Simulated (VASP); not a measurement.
A run of VASP 6.6.1 is set up as follows.

Contents of INCAR:

```
SYSTEM = TiCo3
PREC = Accurate
ENCUT = 520
EDIFF = 1E-6
ISMEAR = 0
SIGMA = 0.15
LREAL = .FALSE.
LASPH = .TRUE.
NELM = 150
ALGO = Fast
ISIF = 2
LWAVE = .FALSE.
LCHARG = .TRUE.
ISPIN = 2
MAGMOM = 0.2 0.44 0.44 0.44
LORBIT = 11
NUPDOWN = 1.52
LMAXMIX = 4
GGA = PS
LELF = .TRUE.
LVHAR = .TRUE.
NBANDS = 32
```

KPOINTS

```
regular mesh
0
G
  12 12 12
  0 0 0
```

Contents of POSCAR:

```
TiCo3
1.0
    3.2054594305      0.0000000000      0.0000000000
    0.0000000000      3.2054594305      0.0000000000
    0.0000000000      0.0000000000      3.2054594305
Ti Co
1 3
Direct
    0.0000000000      0.0000000000      0.0000000000
    0.0000000000      0.5000000000      0.5000000000
    0.5000000000      0.0000000000      0.5000000000
    0.5000000000      0.5000000000      0.0000000000
```

Potentials or basis: VASP PAW PBE potentials, release 64 (Ti_sv, Co).

Command:

```console
$ cat potpaw_PBE.64/Ti_sv/POTCAR potpaw_PBE.64/Co/POTCAR > POTCAR
$ mpirun -np 1 vasp_std > vasp.out
```

Q: Estimate the pressure.

A: 130.1 GPa.

Caveat: the cell stands under pressure; the PAW data sets were made with another functional, which shifts forces and pressure a little; the total moment is fixed, so each spin has its own Fermi level and the state may be an excited one.

Time and hardware: the PBEsol single point behind this (4 atoms in its input) took 4.6 min of wall time on one MPI rank of virtual AMD Turin. The host was shared with other jobs, which can slow a run.
